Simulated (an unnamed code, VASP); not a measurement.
One calculation of Be4Br3F2, two programs

```
Be Br F
1.0
     5.39311    0.00000    0.00000
    -2.69656    4.67057    0.00000
     0.00000    0.00000   11.05642
Be Br F
4 3 2
Direct
  0.33333 0.66667 0.63830
  0.66667 0.33333 0.63830
  0.66667 0.33333 0.36170
  0.33333 0.66667 0.36170
  0.50000 0.00000 0.00000
  0.00000 0.50000 0.00000
  0.50000 0.50000 0.00000
  0.33333 0.66667 0.50000
  0.66667 0.33333 0.50000
```

Alike in both runs: functional PBE; k mesh 6 × 6 × 2; occupations gaussian, width 0.1 eV; no spin polarisation.

The unnamed code relaxed the structure, and its values are those at the end. VASP's run is a single point on that final structure, the one shown.

```csv
,VASP,unnamed code
version,VASP 6.6.1,unnamed code
potentials or method,"VASP PAW PBE potentials, release 64 (Be, Br, F)","scalar-relativistic, plane waves, PAW"
plane-wave cutoff (eV),520,420
valence electrons in the cell,43,43
```

|  | VASP | unnamed code | unnamed code less VASP |
| --- | --- | --- | --- |
| gap on the k mesh at the Fermi level (eV) | none | none | - |
| pressure (GPa) | 0.1 | 0.1 | +0.01 |
| rms of the force components (eV/Å) | 0.022 | 0.010 | -0.0123 |

A gap of «none» marks a metal or a gap that the smearing closes.

Run times:

- unnamed code: 176 s of wall time on 1 thread of an Arm Neoverse N1, started by `dft run input.yaml --threads 1 --pin off --max-ram 2560MiB --backend cpu --events-out ev --progress --plain --runs-dir out`.

Each run was timed once on a host shared with other jobs, which can slow it. The unnamed code's time covers its whole relaxation, of 14 steps. The unnamed code was a development build.
